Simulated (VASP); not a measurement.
# Gd (Pm-3m) in VASP: notebook

Gd is run at these levels: PBE; tasks: single point.

Program: VASP 6.6.1. These are calculated values, not measurements. Logs are shortened: lines on timing, memory, paths and dates and some standing lists are left out, and cuts for length are marked.

## Step 1: The cell of the first run

Symmetry: Pm-3m, No. 221, cubic system. The conventional cell has a = 3.194 Å, b = 3.194 Å, c = 3.194 Å, α = 90.00°, β = 90.00°, γ = 90.00°. Within 4.2 Å of Gd (site symmetry m-3m) lie 6 Gd at 3.19 Å.

This isn't the form of Gd at room conditions, which is hcp.

## Step 2: Single point, PBE, collinear spin, ferromagnetic start (32.59 Å³/atom)

Input file INCAR:

```
  PREC = Accurate
  ENCUT = 600
  EDIFF = 1E-6
  ISMEAR = -1
  SIGMA = 0.05
  LREAL = F
  LASPH = T
  NELM = 200
  ALGO = Normal
  ISIF = 2
  LWAVE = F
  LCHARG = F
  ISPIN = 2
  MAGMOM = 7
  LORBIT = 11
  LMAXMIX = 6
  GGA = PE
  NBANDS = 19
  GGA_COMPAT = F
```

Input file KPOINTS:

```
regular mesh
0
Gamma
  10 10 10
```

Input file POSCAR:

```
Gd
1.0
    3.1942133354      0.0000000000      0.0000000000
    0.0000000000      3.1942133354      0.0000000000
    0.0000000000      0.0000000000      3.1942133354
Gd
1
Direct
    0.0000000000      0.0000000000      0.0000000000
```

Potentials or basis: VASP PAW PBE potentials, release 64 (Gd).

Run with:

```
> cat potpaw_PBE.64/Gd/POTCAR > POTCAR
> mpirun -np 1 vasp_std > vasp.out
```

OUTCAR:

```text
PREC = Accurate
   ENCUT = 600
   EDIFF = 1E-6
   ISMEAR = -1
   LREAL = F
   LASPH = T
   NELM = 200
   ISIF = 2
   ISPIN = 2
   LORBIT = 11
   GGA = PE

 ion  position               nearest neighbor table
   1  0.000  0.000  0.000-

  LATTYP: Found a simple cubic cell.
 ALAT       =     3.1942133354

  Lattice vectors:

 A1 = (   3.1942133354,   0.0000000000,   0.0000000000)
 A2 = (   0.0000000000,   3.1942133354,   0.0000000000)
 A3 = (   0.0000000000,   0.0000000000,   3.1942133354)

Analysis of symmetry for initial positions (statically):
=====================================================================
 Subroutine PRICEL returns:
 Original cell was already a primitive cell.

 Routine SETGRP: Setting up the symmetry group for a
 simple cubic supercell.

 Subroutine GETGRP returns: Found 48 space group operations
 (whereof 48 operations were pure point group operations)
 out of a pool of 48 trial point group operations.

The static configuration has the point symmetry O_h .

Analysis of symmetry for dynamics (positions and initial velocities):
=====================================================================
 Subroutine PRICEL returns:
 Original cell was already a primitive cell.

 Routine SETGRP: Setting up the symmetry group for a
 simple cubic supercell.

 Subroutine GETGRP returns: Found 48 space group operations
 (whereof 48 operations were pure point group operations)
 out of a pool of 48 trial point group operations.

The dynamic configuration has the point symmetry O_h .

Analysis of structural, dynamic, and magnetic symmetry:
=====================================================================
 Subroutine PRICEL returns:
 Original cell was already a primitive cell.

 Routine SETGRP: Setting up the symmetry group for a
 simple cubic supercell.

 Subroutine GETGRP returns: Found 48 space group operations
 (whereof 48 operations were pure point group operations)
 out of a pool of 48 trial point group operations.

The overall configuration has the point symmetry O_h .

 Subroutine INISYM returns: Found 48 space group operations
 (whereof 48 operations are pure point group operations),
 and found     1 'primitive' translations

----------------------------------------------------------------------------------------

                                     Primitive cell

  volume of cell :      32.5906

  direct lattice vectors                    reciprocal lattice vectors
     3.194213335  0.000000000  0.000000000     0.313066128  0.000000000  0.000000000
     0.000000000  3.194213335  0.000000000     0.000000000  0.313066128  0.000000000
     0.000000000  0.000000000  3.194213335     0.000000000  0.000000000  0.313066128

  length of vectors
     3.194213335  3.194213335  3.194213335     0.313066128  0.313066128  0.313066128

  position of ions in fractional coordinates (direct lattice)
     0.000000000  0.000000000  0.000000000

  ion indices of the primitive-cell ions
   primitive index   ion index
                 1           1

----------------------------------------------------------------------------------------

 KPOINTS: regular mesh

Automatic generation of k-mesh.
 Grid dimensions read from file:
 generate k-points for:   10   10   10

 Generating k-lattice:

  Cartesian coordinates                     Fractional coordinates (reciprocal lattice)
     0.031306613  0.000000000  0.000000000     0.100000000  0.000000000  0.000000000
     0.000000000  0.031306613  0.000000000     0.000000000  0.100000000  0.000000000
     0.000000000  0.000000000  0.031306613     0.000000000  0.000000000  0.100000000

  Length of vectors
     0.031306613  0.031306613  0.031306613

  Shift w.r.t. Gamma in fractional coordinates (k-lattice)
     0.000000000  0.000000000  0.000000000

 Subroutine IBZKPT returns following result:
 ===========================================

 Found     56 irreducible k-points:

 Following reciprocal coordinates:
            Coordinates               Weight
  0.000000  0.000000  0.000000      1.000000
  0.100000  0.000000  0.000000      6.000000
  0.200000  0.000000  0.000000      6.000000
  0.300000  0.000000  0.000000      6.000000
  0.400000  0.000000  0.000000      6.000000
  0.500000  0.000000  0.000000      3.000000
[... 16 lines left out ...]
  0.200000  0.100000  0.100000     24.000000
  0.300000  0.100000  0.100000     24.000000
 [... further k-points ...]
   k-points           NKPTS =     56   k-points in BZ     NKDIM =     56   number of bands    NBANDS=     19
   number of dos      NEDOS =    301   number of ions     NIONS =      1
   total plane-waves  NPLWV =  21952
   dimension x,y,z NGX =    28 NGY =   28 NGZ =   28
   dimension x,y,z NGXF=    56 NGYF=   56 NGZF=   56
   ions per type =               1
   NGX,Y,Z   is equivalent  to a cutoff of  14.57, 14.57, 14.57 a.u.
   NGXF,Y,Z  is equivalent  to a cutoff of  29.15, 29.15, 29.15 a.u.
 SYSTEM =  unknown system
   PREC   = accura    normal or accurate (medium, high low for compatibility)
   ISTART =      0    job   : 0-new  1-cont  2-samecut
   ICHARG =      2    charge: 1-file 2-atom 10-const
   ISPIN  =      2    spin polarized calculation?
   LNONCOLLINEAR =      F non collinear calculations
   LSORBIT =      F    spin-orbit coupling
   LASPH  =      T    aspherical Exc in radial PAW
   ENCUT  =  600.0 eV  44.10 Ry    6.64 a.u.   6.38  6.38  6.38*2*pi/ulx,y,z
   NELM   =    200;   NELMIN=  2; NELMDL= -5     # of ELM steps
   EDIFF  = 0.1E-05   stopping-criterion for ELM
   LREAL  =      F    real-space projection
[... 7 lines left out ...]
   TEBEG  =    0.0;   TEEND  =   0.0 temperature during run
   PSTRESS=    0.0 pullay stress
   NELECT =      18.0000    total number of electrons
   NUPDOWN=      -1.0000    fix difference up-down
   EMIN   =  10.00;   EMAX   =-10.00  energy-range for DOS
   EFERMI =   0.00;   METHOD = LEGACY
   ISMEAR =    -1;   SIGMA  =   0.05  broadening in eV -4-tet -1-fermi 0-gaus
   EFERMI_NEDOS =   21; number of points for ismear=-14 and -15
   IALGO  =     38    algorithm
   IMIX   =      4    mixing-type and parameters
     AMIX     =   0.40;   BMIX     =  1.00
     AMIX_MAG =   1.60;   BMIX_MAG =  1.00
  volume/ion in A,a.u.               =      32.59       219.93
  Fermi-wavevector in a.u.,A,eV,Ry     =   1.343183  2.538247 24.546811  1.804140
  Thomas-Fermi vector in A             =   2.471277
   LORBIT       =     11    0 simple, 1 ext, 2 COOP (PROOUT), +10 PAW based schemes
   GGA     = PE    functional components
   LHFCALC =     F    Hartree Fock is set to
   AEXX    =    0.0000 exact exchange contribution
   IVDW    =     0    specifies the selected vdW correction
   LEPSILON=     F    determine dielectric tensor
   LRPA    =     F    only Hartree local field effects (RPA)
 spin polarized calculation
  energy-cutoff  :      600.00
  volume of cell :       32.59
 maximum number of plane-waves:      1108
 NGX is ok and might be reduce to    28
   NGX = 13   NGY = 13   NGZ = 13

 number of electron      18.0000006 magnetization       7.8720323

 Free energy of the ion-electron system (eV)
  ---------------------------------------------------
  ext. energy  EPLUGINS =         0.00000000
  ---------------------------------------------------
  free energy    TOTEN  =       -11.09793354 eV

  energy without entropy =      -11.08678268  energy(sigma->0) =      -11.09235811

 E-fermi :   2.9133     XC(G=0):  -9.9648

 val. band max:        2.9011536627   @ k =   0.5000   0.2000   0.0000
 cond. band min:       2.9160176777   @ k =   0.4000   0.3000   0.3000
 fundamental gap:      0.0148640150
 Fermi energy:         2.9132527182

 spin component 1

 k-point     1 :       0.0000    0.0000    0.0000
  band No.  band energies     occupation
      1     -42.5449      1.00000
      2     -19.4236      1.00000
      3     -19.4236      1.00000
      4     -19.4236      1.00000
      5      -2.0640      1.00000
      6      -2.0640      1.00000
[... 11 lines left out ...]
     18      14.0340      0.00000
     19      14.0340      0.00000

 k-point     2 :       0.1000    0.0000    0.0000
  band No.  band energies     occupation
      1     -42.5362      1.00000
      2     -19.5383      1.00000
      3     -19.4140      1.00000
      4     -19.4140      1.00000
      5      -2.0717      1.00000
      6      -2.0586      1.00000
[... 11 lines left out ...]
     18      13.0038      0.00000
     19      14.5881      0.00000

 k-point     3 :       0.2000    0.0000    0.0000
  band No.  band energies     occupation
      1     -42.5133      1.00000
      2     -19.8277      1.00000
      3     -19.3889      1.00000
      4     -19.3889      1.00000
      5      -2.0910      1.00000
      6      -2.0721      1.00000
[... 11 lines left out ...]
     18      11.4922      0.00000
     19      15.7511      0.00000

 k-point     4 :       0.3000    0.0000    0.0000
  band No.  band energies     occupation
      1     -42.4849      1.00000
      2     -20.1663      1.00000
      3     -19.3577      1.00000
      4     -19.3577      1.00000
      5      -2.1244      1.00000
      6      -2.1133      1.00000
[... 407 lines left out ...]
     18      13.7460      0.00000
     19      14.2648      0.00000

 k-point    23 :       0.2000    0.1000    0.1000
  band No.  band energies     occupation
      1     -42.4961      1.00000
      2     -19.8053      1.00000
      3     -19.4969      1.00000
      4     -19.4854      1.00000
      5      -2.0805      1.00000
      6      -2.0635      1.00000
[... 11 lines left out ...]
     18      12.5285      0.00000
     19      14.8135      0.00000

 k-point    24 :       0.3000    0.1000    0.1000
  band No.  band energies     occupation
      1     -42.4678      1.00000
      2     -20.1405      1.00000
      3     -19.4639      1.00000
      4     -19.4528      1.00000
      5      -2.1154      1.00000
      6      -2.1018      1.00000
[... 11 lines left out ...]
     18      11.4657      0.00000
     19      15.3149      0.00000

 [... further k-points ...]

 spin component 2

 k-point     1 :       0.0000    0.0000    0.0000
  band No.  band energies     occupation
      1     -39.2224      1.00000
      2     -16.8994      1.00000
      3     -16.8994      1.00000
      4     -16.8994      1.00000
      5      -0.9629      1.00000
      6       3.1440      0.00980
[... 11 lines left out ...]
     18      14.9805      0.00000
     19      14.9805      0.00000

 k-point     2 :       0.1000    0.0000    0.0000
  band No.  band energies     occupation
      1     -39.2124      1.00000
      2     -17.0297      1.00000
      3     -16.8881      1.00000
      4     -16.8881      1.00000
      5      -0.7269      1.00000
      6       3.1571      0.00756
[... 11 lines left out ...]
     18      13.9745      0.00000
     19      15.5772      0.00000

 k-point     3 :       0.2000    0.0000    0.0000
  band No.  band energies     occupation
      1     -39.1859      1.00000
      2     -17.3563      1.00000
      3     -16.8583      1.00000
      4     -16.8583      1.00000
      5      -0.1064      1.00000
      6       3.1752      0.00527
[... 11 lines left out ...]
     18      12.5687      0.00000
     19      16.7996      0.00000

 k-point     4 :       0.3000    0.0000    0.0000
  band No.  band energies     occupation
      1     -39.1527      1.00000
      2     -17.7352      1.00000
      3     -16.8211      1.00000
      4     -16.8211      1.00000
      5       0.7205      1.00000
      6       3.1842      0.00441
[... 407 lines left out ...]
     18      14.8061      0.00000
     19      15.2974      0.00000

 k-point    23 :       0.2000    0.1000    0.1000
  band No.  band energies     occupation
      1     -39.1659      1.00000
      2     -17.3293      1.00000
      3     -16.9809      1.00000
      4     -16.9652      1.00000
      5       0.3419      1.00000
      6       3.2226      0.00205
[... 11 lines left out ...]
     18      13.6391      0.00000
     19      15.8847      0.00000

 k-point    24 :       0.3000    0.1000    0.1000
  band No.  band energies     occupation
      1     -39.1330      1.00000
      2     -17.7036      1.00000
      3     -16.9412      1.00000
      4     -16.9261      1.00000
      5       1.1329      1.00000
      6       3.1995      0.00325
[... 11 lines left out ...]
     18      12.7404      0.00000
     19      16.4474      0.00000

 [... further k-points ...]
[... 5 lines left out ...]
  --------------------------------------------------------------------------------------
  -------------------------------------------------------------------------------------
  Total        0.3180471      0.3180471      0.3180471      0.0000000      0.0000000     -0.0000000
  in kB       15.6354481     15.6354481     15.6354481      0.0000000      0.0000000     -0.0000000
  external PRESSURE =      15.6354481 kB  Pullay stress =       0.0000000 kB

 VOLUME and BASIS-vectors are now :
 -----------------------------------------------------------------------------
  energy-cutoff  :      600.00
  volume of cell :       32.59
      direct lattice vectors                 reciprocal lattice vectors
     3.194213335  0.000000000  0.000000000     0.313066128  0.000000000  0.000000000
     0.000000000  3.194213335  0.000000000     0.000000000  0.313066128  0.000000000
     0.000000000  0.000000000  3.194213335     0.000000000  0.000000000  0.313066128

 POSITION                                       TOTAL-FORCE (eV/Angst)
 -----------------------------------------------------------------------------------
      0.00000      0.00000      0.00000         0.000000      0.000000      0.000000
 -----------------------------------------------------------------------------------
    total drift:                                0.000000     -0.000000     -0.000000

  FREE ENERGIE OF THE ION-ELECTRON SYSTEM (eV)
  ---------------------------------------------------
  free  energy   TOTEN  =       -11.0979335407 eV

  energy  without entropy=      -11.0867826816  energy(sigma->0) =      -11.09235811

 total charge

# of ion       s       p       d       f       tot
--------------------------------------------------
    1        2.073   5.541   0.704   6.975  15.293

 magnetization (x)

# of ion       s       p       d       f       tot
--------------------------------------------------
    1        0.026  -0.070   0.392   6.816   7.164
```

Run time: 4.1 min. Hardware: 1 thread of Oxide Virtual Turin-like, shared host; peak memory 0.19 GiB.

Results:

| Property | Result |
| --- | --- |
| Free energy | -11.0979 eV |
| Pressure | 1.6 GPa |
| Net moment | 7.87 μB per cell |
| Site moments | Gd +7.16 μB |
| Valence electrons inside the program's atomic spheres | Gd 15.29 |

Caveat: spin-orbit coupling is left out, which moves the levels of the heavy elements; semilocal functionals describe open f shells poorly, which spoils levels, moments and volumes. The state reached can hang on the start; a lower one may exist.

## Step 3: Single point, PBE, collinear spin, ferromagnetic start (33.61 Å³/atom)

This run uses another cell than the first one, of 33.61 Å³/atom.

Input file INCAR:

```
SYSTEM = Gd
  PREC = Accurate
  ENCUT = 600
  EDIFF = 1E-6
  ISMEAR = -1
  SIGMA = 0.05
  LREAL = .FALSE.
  LASPH = .TRUE.
  NELM = 200
  ALGO = Normal
  ISIF = 2
  LWAVE = .FALSE.
  LCHARG = .TRUE.
  ISPIN = 2
  MAGMOM = 7
  LORBIT = 11
  LMAXMIX = 6
  GGA = PE
  LELF = .TRUE.
  LVHAR = .TRUE.
  NBANDS = 19
  GGA_COMPAT = .FALSE.
```

Input file KPOINTS:

```
regular mesh
0
G
  10 10 10
  0 0 0
```

Input file POSCAR:

```
Gd
1.0
    3.2272669957      0.0000000000      0.0000000000
    0.0000000000      3.2272669957      0.0000000000
    0.0000000000      0.0000000000      3.2272669957
Gd
1
Direct
    0.0000000000      0.0000000000      0.0000000000
```

Potentials or basis: VASP PAW PBE potentials, release 64 (Gd).

Run with:

```
> cat potpaw_PBE.64/Gd/POTCAR > POTCAR
> mpirun -np 1 vasp_std > vasp.out
```

Wall time 4.5 min (1 thread of Oxide Virtual Turin-like, shared host); peak memory 0.19 GiB.

It converged, with:

- Free energy: -11.1069 eV
- Pressure: 0.7 GPa
- Net moment: 7.88 μB per cell
- Site moments: Gd +7.16 μB
- Valence electrons inside the program's atomic spheres: Gd 15.28

Levels at points of the mesh, in eV from the Fermi level:
Spin up:
| k point | band 9 | band 10 | band 11 | band 12 | band 13 | band 14 | band 15 | band 16 | band 17 | band 18 |
| --- | --- | --- | --- | --- | --- | --- | --- | --- | --- | --- |
| (0.00, 0.00, 0.00) | -4.94 | -4.94 | -4.89 | -4.80 | -1.41 | -1.41 | 5.65 | 5.65 | 5.65 | 10.86 |
| (0.50, 0.00, 0.00) | -4.91 | -4.86 | -4.86 | -2.24 | -0.65 | 0.40 | 2.61 | 2.61 | 5.98 | 8.40 |
| (0.50, 0.50, 0.00) | -4.95 | -4.88 | -4.85 | -2.40 | -0.45 | 3.24 | 3.24 | 4.14 | 4.14 | 7.50 |
| (0.50, 0.50, 0.50) | -4.90 | -4.90 | -4.90 | -1.13 | -1.13 | -1.13 | 5.82 | 7.73 | 7.73 | 8.81 |
Spin down:
| k point | band 3 | band 4 | band 5 | band 6 | band 7 | band 8 |
| --- | --- | --- | --- | --- | --- | --- |
| (0.00, 0.00, 0.00) | -19.89 | -19.89 | -3.85 | 0.27 | 0.27 | 0.43 |
| (0.50, 0.00, 0.00) | -19.78 | -19.78 | -0.87 | 0.08 | 0.26 | 0.47 |
| (0.50, 0.50, 0.00) | -20.84 | -19.67 | -1.65 | 0.27 | 0.27 | 0.44 |
| (0.50, 0.50, 0.50) | -20.69 | -20.69 | -0.14 | -0.14 | -0.14 | 0.18 |

Caveat: spin-orbit coupling is left out, which moves the levels of the heavy elements; semilocal functionals describe open f shells poorly, which spoils levels, moments and volumes.

## Step 4: Single point, PBE, collinear spin, ferromagnetic start

This run uses another cell than the first one, of 34.65 Å³/atom.

Input file INCAR:

```
ALGO = Normal
EDIFF = 1E-6
ENCUT = 600
GGA = PE
GGA_COMPAT = False
ISIF = 2
ISMEAR = -1
ISPIN = 2
LASPH = True
LCHARG = False
LMAXMIX = 6
LORBIT = 11
LREAL = False
LWAVE = False
MAGMOM = 7
NBANDS = 19
NELM = 200
PREC = Accurate
SIGMA = 0.05
```

Input file KPOINTS:

```
k-points
0
Gamma
  10 10 10
```

Input file POSCAR:

```
Gd
1.0
    3.2602005662      0.0000000000      0.0000000000
    0.0000000000      3.2602005662      0.0000000000
    0.0000000000      0.0000000000      3.2602005662
Gd
1
Direct
    0.0000000000      0.0000000000      0.0000000000
```

Run with:

```
> cat potpaw_PBE.64/Gd/POTCAR > POTCAR
> mpirun -np 1 vasp_std > vasp.out
```

Wall time 3.6 min (1 thread of Oxide Virtual Turin-like, shared host); peak memory 0.2 GiB.

It converged, with:

```
Free energy                                           : -11.1102 eV
Pressure                                              : 0.0 GPa
Net moment                                            : 7.88 μB per cell
Site moments                                          : Gd +7.15 μB
Valence electrons inside the program's atomic spheres : Gd 15.26
```

Levels at points of the mesh, in eV from the Fermi level:
Spin up:
```
           k point  band 11  band 12  band 13  band 14  band 15  band 16
(0.00, 0.00, 0.00)    -4.92    -4.76    -1.35    -1.35     5.47     5.47
(0.50, 0.00, 0.00)    -4.90    -2.25    -0.62     0.33     2.55     2.55
(0.50, 0.50, 0.00)    -4.89    -2.30    -0.47     3.16     3.16     3.96
(0.50, 0.50, 0.50)    -4.93    -1.06    -1.06    -1.06     5.78     7.46
```
Spin down:
```tsv
k point	band 3	band 4	band 5	band 6	band 7	band 8
(0.00, 0.00, 0.00)	-19.95	-19.95	-3.82	0.32	0.32	0.40
(0.50, 0.00, 0.00)	-19.85	-19.85	-0.89	0.07	0.24	0.44
(0.50, 0.50, 0.00)	-20.84	-19.76	-1.55	0.25	0.25	0.41
(0.50, 0.50, 0.50)	-20.69	-20.69	-0.08	-0.08	-0.08	0.17
```

Caveat: spin-orbit coupling is left out, which moves the levels of the heavy elements; semilocal functionals describe open f shells poorly, which spoils levels, moments and volumes. The state reached can hang on the start; a lower one may exist.

## Step 5: Overview

```csv
cell,gap on the mesh (eV),pressure (GPa),moment (μB)
"a = 3.194 Å, 1 atom",none,1.6,7.87
"a = 3.227 Å, 1 atom",none,0.7,7.88
"a = 3.260 Å, 1 atom",none,0.0,7.88
```

Alike in all rows: task single point; level PBE; potentials or basis VASP PAW PBE potentials, release 64 (Gd); spin collinear, ferromagnetic start; k mesh 10 × 10 × 10; cutoff (eV) 600; smearing fermi-dirac 0.05 eV.

Caveats: spin-orbit coupling is left out, which moves the levels of the heavy elements; semilocal functionals describe open f shells poorly, which spoils levels, moments and volumes.

Absolute energies hang on the potentials; compare differences alone.

The gap in the log of VASP goes by the Fermi energy; the results here count the filled bands.